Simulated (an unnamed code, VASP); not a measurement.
## One calculation of CdF2, two programs

File INCAR:

```
SYSTEM = CdF2
PREC     = Accurate       ! precision mode
ENCUT    = 600            ! plane-wave cutoff, eV
EDIFF    = 1E-6           ! SCF threshold, eV
ISMEAR   = 0              ! smearing method
SIGMA    = 0.1            ! smearing width, eV
LREAL    = .False.        ! projectors in reciprocal space
LASPH    = .True.         ! aspherical terms in the spheres
NELM     = 60             ! most SCF steps
ALGO     = Normal         ! electronic algorithm
ISIF     = 3              ! what is computed and relaxed
LWAVE    = .False.        ! write WAVECAR
LCHARG   = .False.        ! write CHGCAR
GGA      = PE             ! functional
IVDW     = 12             ! dispersion correction
IBRION   = 2              ! ionic algorithm
NSW      = 90             ! ionic steps
EDIFFG   = -0.04          ! ionic threshold
```

Contents of KPOINTS:

```
regular mesh
0
Gamma
  6 6 4
  0 0 0
```

POSCAR

```
CdF2
1.0
    3.6532627841      0.0000000000      0.0000000000
   -1.8266313921      3.1638183777      0.0000000000
    0.0000000000      0.0000000000      7.1760141322
Cd F
2 4
Direct
    0.6666666667      0.3333333333      0.6641909629
    0.3333333333      0.6666666667      0.1641909629
    0.0000000000      0.0000000000      0.7766589235
    0.3333333333      0.6666666667      0.5253790936
    0.6666666667      0.3333333333      0.0253790936
    0.0000000000      0.0000000000      0.2766589235
```

Input for the unnamed code:

```yaml
crystal:
  lattice:
    - [3.6532627841, 0.0, 0.0]
    - [-1.8266313921, 3.1638183777, 0.0]
    - [0.0, 0.0, 7.1760141322]
  atoms:
    - { symbol: Cd, position: [0.6666666667, 0.3333333333, 0.6641909629] }
    - { symbol: Cd, position: [0.3333333333, 0.6666666667, 0.1641909629] }
    - { symbol: F, position: [0.0, 0.0, 0.7766589235] }
    - { symbol: F, position: [0.3333333333, 0.6666666667, 0.5253790936] }
    - { symbol: F, position: [0.6666666667, 0.3333333333, 0.0253790936] }
    - { symbol: F, position: [0.0, 0.0, 0.2766589235] }
basis:
  ecutwfc: 420
kpoints:
  mp_grid: { grid: [6, 6, 4] }
hamiltonian:
  xc: pbe
  dispersion: d3bj
scf:
  occupations: { method: gaussian, width: 0.1 }
  lower_state_search: "off"
output:
  forces: true
  stress: true
  eigenvalues: true
relax:
  adjacent_minimum: "off"
  f_tol: 0.04
  max_steps: 70
  cell: { stress_tol: 0.4 }
```

Alike in both runs: task relaxation of cell and atoms; functional PBE; dispersion D3(BJ); k mesh 6 × 6 × 4; occupations gaussian, width 0.1 eV; no spin polarisation.

|  | VASP | unnamed code |
| --- | --- | --- |
| version | VASP 6.6.1 | unnamed code |
| potentials or method | VASP PAW PBE potentials, release 64 (Cd, F) | scalar-relativistic, plane waves, PAW |
| plane-wave cutoff (eV) | 600 | 420 |
| valence electrons in the cell | 52 | 68 |

```tsv
	VASP	unnamed code	unnamed code less VASP
gap on the k mesh at the Fermi level, each at its own relaxed structure (eV)	2.79	2.85	+0.056
relaxed volume (Å³/atom)	13.88	13.82	-0.060
relaxed length of the cell vector where the two differ most in proportion (Å)	3.665	3.653	-0.0122
```

VASP's potentials hold 52 valence electrons a cell and the unnamed code's 68, so a difference there can come from the potentials and not from the codes.

How long it took:

|  | unnamed code | VASP |
| --- | --- | --- |
| wall time | 12 s | not given |
| run on | 1 thread | 1 core |
| processor | Intel Xeon at 2.7 GHz | Intel Xeon Platinum 8488C (Sapphire Rapids) |
| launch command | `dft run input.yaml --threads 1 --pin off --max-ram 2560MiB --backend cpu --events-out ev --progress --plain --runs-dir out` | `mpirun -np 1 vasp_std > vasp.out` |

Each time is that of a single run on a shared host, so it is rough. The unnamed code's time covers its whole relaxation, of 2 steps. The unnamed code was a development build.
